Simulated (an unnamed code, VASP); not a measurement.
**Br: VASP beside the unnamed code**

```
CELL_PARAMETERS angstrom
6.35643 0.00000 0.00000
0.00000 6.35643 0.00000
0.00000 0.00000 6.35643
ATOMIC_POSITIONS crystal
Br 0.50000 0.50000 0.50000
Br 0.00000 0.00000 0.00000
Br 0.25000 0.00000 0.50000
Br 0.50000 0.25000 0.00000
Br 0.50000 0.75000 0.00000
Br 0.75000 0.00000 0.50000
Br 0.00000 0.50000 0.75000
Br 0.00000 0.50000 0.25000
```

Alike in both runs: task relaxation of cell and atoms; functional PBE; k mesh 6 × 6 × 6; occupations gaussian, width 0.1 eV; no spin polarisation.

|  | VASP | unnamed code |
| --- | --- | --- |
| version | VASP 6.6.1 | unnamed code |
| potentials or method | VASP PAW PBE potentials, release 64 (Br), cutoff 600 eV | scalar-relativistic, plane waves, PAW |
| valence electrons in the cell | 56 | 56 |

```csv
,VASP,unnamed code,unnamed code less VASP
"gap on the k mesh at the Fermi level, each at its own relaxed structure (eV)",none,none,-
relaxed volume (Å³/atom),26.50,26.50,+0.004
relaxed length of the cell vector where the two differ most in proportion (Å),5.963,5.963,+0.0003
```

A gap of «none» marks a metal or a gap that the smearing closes.

Noted on VASP's run: the volume moved by over 15 %.
